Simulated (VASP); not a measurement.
# TiB4 in VASP: notebook, part 2 of 2

VASP 6.6.1.

## (5) Single point, PBE+D3(BJ)

Input file INCAR:

```
SYSTEM = TiB4
PREC = Accurate
ENCUT = 520
EDIFF = 1E-6
ISMEAR = 0
SIGMA = 0.1
LREAL = .FALSE.
LASPH = .TRUE.
NELM = 60
ALGO = Normal
ISIF = 2
LWAVE = .FALSE.
LCHARG = .FALSE.
GGA = PE
IVDW = 12
NBANDS = 20
```

Input file KPOINTS:

```
regular mesh
0
G
  14 14 8
  0 0 0
```

Input file POSCAR:

```
TiB4
1.0
    1.5195308055     -2.5915633371      0.0003139499
    1.5195308055      2.5915633371      0.0003139499
   -0.5341906468      0.0000000000      4.8587391161
Ti B
1 4
Direct
    0.0000000000      0.0000000000      0.0000000000
    0.5806097509      0.2410755988      0.6715657330
    0.2410755988      0.5806097509      0.6715657330
    0.7589244012      0.4193902491      0.3284342670
    0.4193902491      0.7589244012      0.3284342670
```

Potentials or basis: VASP PAW PBE potentials, release 64 (Ti_sv, B).

Command:

```console
$ cat potpaw_PBE.64/Ti_sv/POTCAR potpaw_PBE.64/B/POTCAR > POTCAR
$ mpirun -np 1 vasp_std > vasp.out
```

OUTCAR:

```text
SYSTEM = TiB4
   PREC = Accurate
   ENCUT = 520
   EDIFF = 1E-6
   ISMEAR = 0
   LREAL = .FALSE.
   LASPH = .TRUE.
   NELM = 60
   ISIF = 2
   GGA = PE
   IVDW = 12
 IVDW          = 12

 ion  position               nearest neighbor table
   1  0.000  0.000  0.000-   2 2.31   3 2.31   4 2.31   5 2.31   4 2.34   5 2.34   2 2.34   3 2.34
                             2 2.44   4 2.44   3 2.44   5 2.44
   2  0.581  0.241  0.672-   3 1.73   3 1.73   3 1.76   4 1.82   5 2.03   1 2.31   1 2.34   1 2.44

   3  0.241  0.581  0.672-   2 1.73   2 1.73   2 1.76   5 1.82   4 2.03   1 2.31   1 2.34   1 2.44

   4  0.759  0.419  0.328-   5 1.73   5 1.73   5 1.76   2 1.82   3 2.03   1 2.31   1 2.34   1 2.44

   5  0.419  0.759  0.328-   4 1.73   4 1.73   4 1.76   3 1.82   2 2.03   1 2.31   1 2.34   1 2.44

  LATTYP: Found a base centered monoclinic cell.
 ALAT       =     3.0390616759
 B/A-ratio  =     1.7055022987
 C/A-ratio  =     1.6083966157
 COS(beta)  =    -0.1090803951

  Lattice vectors:

 A1 = (   1.5195308055,  -2.5915633371,   0.0003139499)
 A2 = (   1.5195308055,   2.5915633371,   0.0003139499)
 A3 = (  -0.5341906468,   0.0000000000,   4.8587391161)

Analysis of symmetry for initial positions (statically):
=====================================================================
 Subroutine PRICEL returns:
 Original cell was already a primitive cell.

 Routine SETGRP: Setting up the symmetry group for a
 base centered monoclinic supercell.

 Subroutine GETGRP returns: Found  4 space group operations
 (whereof  4 operations were pure point group operations)
 out of a pool of  4 trial point group operations.

The static configuration has the point symmetry C_2h.

Analysis of symmetry for dynamics (positions and initial velocities):
=====================================================================
 Subroutine PRICEL returns:
 Original cell was already a primitive cell.

 Routine SETGRP: Setting up the symmetry group for a
 base centered monoclinic supercell.

 Subroutine GETGRP returns: Found  4 space group operations
 (whereof  4 operations were pure point group operations)
 out of a pool of  4 trial point group operations.

The dynamic configuration has the point symmetry C_2h.

 Subroutine INISYM returns: Found  4 space group operations
 (whereof  4 operations are pure point group operations),
 and found     1 'primitive' translations

----------------------------------------------------------------------------------------

                                     Primitive cell

  volume of cell :      38.2679

  direct lattice vectors                    reciprocal lattice vectors
     1.519530806 -2.591563337  0.000313950     0.329041465 -0.192933737  0.036176232
     1.519530806  2.591563337  0.000313950     0.329041465  0.192933737  0.036176232
    -0.534190647  0.000000000  4.858739116    -0.000042522  0.000000000  0.205810039

  length of vectors
     3.004192820  3.004192820  4.888016514     0.383145446  0.383145446  0.205810043

  position of ions in fractional coordinates (direct lattice)
     0.000000000  0.000000000  0.000000000
     0.580609751  0.241075599  0.671565733
     0.241075599  0.580609751  0.671565733
     0.758924401  0.419390249  0.328434267
[... 34 lines left out ...]
 Found    429 irreducible k-points:

 Following reciprocal coordinates:
            Coordinates               Weight
  0.000000  0.000000  0.000000      1.000000
  0.071429  0.000000  0.000000      4.000000
  0.142857 -0.000000  0.000000      4.000000
  0.214286 -0.000000  0.000000      4.000000
  0.285714 -0.000000  0.000000      4.000000
  0.357143 -0.000000  0.000000      4.000000
[... 16 lines left out ...]
  0.214286  0.142857  0.000000      4.000000
  0.285714  0.142857  0.000000      4.000000
 [... further k-points ...]
   k-points           NKPTS =    429   k-points in BZ     NKDIM =    429   number of bands    NBANDS=     20
   number of dos      NEDOS =    301   number of ions     NIONS =      5
   total plane-waves  NPLWV =  20736
   dimension x,y,z NGX =    24 NGY =   24 NGZ =   36
   dimension x,y,z NGXF=    48 NGYF=   48 NGZF=   72
   ions per type =               1   4
   NGX,Y,Z   is equivalent  to a cutoff of  13.28, 13.28, 12.24 a.u.
   NGXF,Y,Z  is equivalent  to a cutoff of  26.56, 26.56, 24.49 a.u.
 SYSTEM =  TiB4
   PREC   = accura    normal or accurate (medium, high low for compatibility)
   ISTART =      0    job   : 0-new  1-cont  2-samecut
   ICHARG =      2    charge: 1-file 2-atom 10-const
   ISPIN  =      1    spin polarized calculation?
   LNONCOLLINEAR =      F non collinear calculations
   LSORBIT =      F    spin-orbit coupling
   LASPH  =      T    aspherical Exc in radial PAW
   ENCUT  =  520.0 eV  38.22 Ry    6.18 a.u.   5.59  5.59  9.09*2*pi/ulx,y,z
   NELM   =     60;   NELMIN=  2; NELMDL= -5     # of ELM steps
   EDIFF  = 0.1E-05   stopping-criterion for ELM
   LREAL  =      F    real-space projection
   EDIFFG = 0.1E-04   stopping-criterion for IOM
   NSW    =      0    number of steps for IOM
   IBRION =     -1    ionic relax: 0-MD 1-quasi-New 2-CG
   NFREE  =      0    steps in history (QN), initial steepest desc. (CG)
   ISIF   =      2    stress and relaxation
   ISYM   =      2    0-nonsym 1-usesym 2-fastsym
   POTIM  = 0.5000    time-step for ionic-motion
   TEBEG  =    0.0;   TEEND  =   0.0 temperature during run
   PSTRESS=    0.0 pullay stress
   NELECT =      24.0000    total number of electrons
   NUPDOWN=      -1.0000    fix difference up-down
   EMIN   =  10.00;   EMAX   =-10.00  energy-range for DOS
   EFERMI =   0.00;   METHOD = LEGACY
   ISMEAR =     0;   SIGMA  =   0.10  broadening in eV -4-tet -1-fermi 0-gaus
   EFERMI_NEDOS =   21; number of points for ismear=-14 and -15
   IALGO  =     38    algorithm
   IMIX   =      4    mixing-type and parameters
     AMIX     =   0.40;   BMIX     =  1.00
     AMIX_MAG =   1.60;   BMIX_MAG =  1.00
  volume/ion in A,a.u.               =       7.65        51.65
  Fermi-wavevector in a.u.,A,eV,Ry     =   1.401308  2.648088 26.717278  1.963665
  Thomas-Fermi vector in A             =   2.524182
   LORBIT       =      0    0 simple, 1 ext, 2 COOP (PROOUT), +10 PAW based schemes
   GGA     = PE    functional components
   LHFCALC =     F    Hartree Fock is set to
   AEXX    =    0.0000 exact exchange contribution
   IVDW    =    12    specifies the selected vdW correction
   LEPSILON=     F    determine dielectric tensor
   LRPA    =     F    only Hartree local field effects (RPA)
 non-spin polarized calculation
 Gauss-broadening in eV      SIGMA  =   0.10
  energy-cutoff  :      520.00
  volume of cell :       38.27
 maximum number of plane-waves:      1049
   NGX = 11   NGY = 11   NGZ = 19

 number of electron      24.0000005 magnetization

 Free energy of the ion-electron system (eV)
  ---------------------------------------------------
  ext. energy  EPLUGINS =         0.00000000
  ---------------------------------------------------
  free energy    TOTEN  =       -37.16415322 eV

  energy without entropy =      -37.16151396  energy(sigma->0) =      -37.16283359

 E-fermi :   9.3358     XC(G=0): -12.6334

 val. band max:        9.3242266208   @ k =  -0.0714   0.0000   0.1250
 cond. band min:       9.3405195180   @ k =   0.2143   0.2143   0.5000
 fundamental gap:      0.0162928972
 Fermi energy:         9.3358378060

 k-point     1 :       0.0000    0.0000    0.0000
  band No.  band energies     occupation
      1     -47.5677      2.00000
      2     -23.9465      2.00000
      3     -23.6652      2.00000
      4     -23.6336      2.00000
      5      -6.0977      2.00000
      6       0.0387      2.00000
[... 541 lines left out ...]
     19      17.6815      0.00000
     20      18.2746      0.00000

 [... further k-points ...]

------------------------ aborting loop because EDIFF is reached ----------------------------------------

 Edisp (eV)   -1.73224

 E8    (eV) :    -0.6754

  FORCE on cell =-STRESS in cart. coord.  units (eV):
  Direction    XX          YY          ZZ          XY          YZ          ZX
  --------------------------------------------------------------------------------------
  -------------------------------------------------------------------------------------
  Total       0.03872     0.02723     0.02638     0.00000     0.00000    -0.01235
  in kB       1.62095     1.13994     1.10431     0.00000     0.00000    -0.51716
  external pressure =        1.29 kB  Pullay stress =        0.00 kB

 VOLUME and BASIS-vectors are now :
 -----------------------------------------------------------------------------
  energy-cutoff  :      520.00
  volume of cell :       38.27
      direct lattice vectors                 reciprocal lattice vectors
     1.519530806 -2.591563337  0.000313950     0.329041465 -0.192933737  0.036176232
     1.519530806  2.591563337  0.000313950     0.329041465  0.192933737  0.036176232
    -0.534190647  0.000000000  4.858739116    -0.000042522  0.000000000  0.205810039

 POSITION                                       TOTAL-FORCE (eV/Angst)
 -----------------------------------------------------------------------------------
      0.00000      0.00000      0.00000        -0.000000      0.000000      0.000000
      0.88983     -0.87992      3.26322        -0.000807      0.001611     -0.005964
      0.88983      0.87992      3.26322        -0.000807     -0.001611     -0.005964
      1.61504     -0.87992      1.59615         0.000807      0.001611      0.005964
      1.61504      0.87992      1.59615         0.000807     -0.001611      0.005964
 -----------------------------------------------------------------------------------
    total drift:                                0.000000     -0.000000     -0.000000

  FREE ENERGIE OF THE ION-ELECTRON SYSTEM (eV)
  ---------------------------------------------------
  free  energy   TOTEN  =       -38.8963930865 eV

  energy  without entropy=      -38.8937538335  energy(sigma->0) =      -38.89507346
```

Wall time 6 min (1 thread of Intel Xeon 8259CL, shared host); peak memory 0.41 GiB.

What came out:

```
Free energy                : -38.8964 eV
Pressure                   : 0.1 GPa
Largest force              : 0.006 eV/Å
Band gap on the k mesh     : zero (bands 12 and 13 overlap by 1.19 eV)
Dispersion energy per atom : -0.346 eV
```

Forces on the atoms (eV/Å):
```
Ti   0.000  0.000  0.000
B   -0.001  0.002 -0.006
B   -0.001 -0.002 -0.006
B    0.001  0.002  0.006
B    0.001 -0.002  0.006
```

## (6) Summary

```tsv
spin	cell	k mesh	smearing	gap on the mesh (eV)	pressure (GPa)	largest force (eV/Å)
off	a = 3.004, b = 3.004, c = 4.889 Å, angles 93.2, 93.2, 119.2°, 5 atoms, atomic positions A	6 × 6 × 4	gaussian 0.1 eV	none	0.2	0.05
off	a = 3.005, b = 4.889, c = 5.243 Å, angles 95.5, 90.8, 86.9°, 10 atoms, atomic positions B	8 × 4 × 4	gaussian 0.2 eV	none	0.1	0.01
collinear	a = 3.004, b = 3.004, c = 4.889 Å, angles 93.2, 93.2, 119.2°, 5 atoms, atomic positions A	6 × 6 × 4	gaussian 0.1 eV	none	0.2	0.05
off	a = 3.004, b = 3.004, c = 4.888 Å, angles 93.2, 93.2, 119.2°, 5 atoms, atomic positions A	14 × 14 × 8	gaussian 0.1 eV	none	0.1	0.01
```

Alike in all rows: task single point; level PBE+D3(BJ); potentials or basis VASP PAW PBE potentials, release 64 (Ti_sv, B); cutoff (eV) 520.

Caveats: some runs use coarse meshes.

Total energies depend on the potentials used, so only differences within one code and one set of settings carry meaning.

The gap in the log of VASP goes by the Fermi energy; the results here count the filled bands.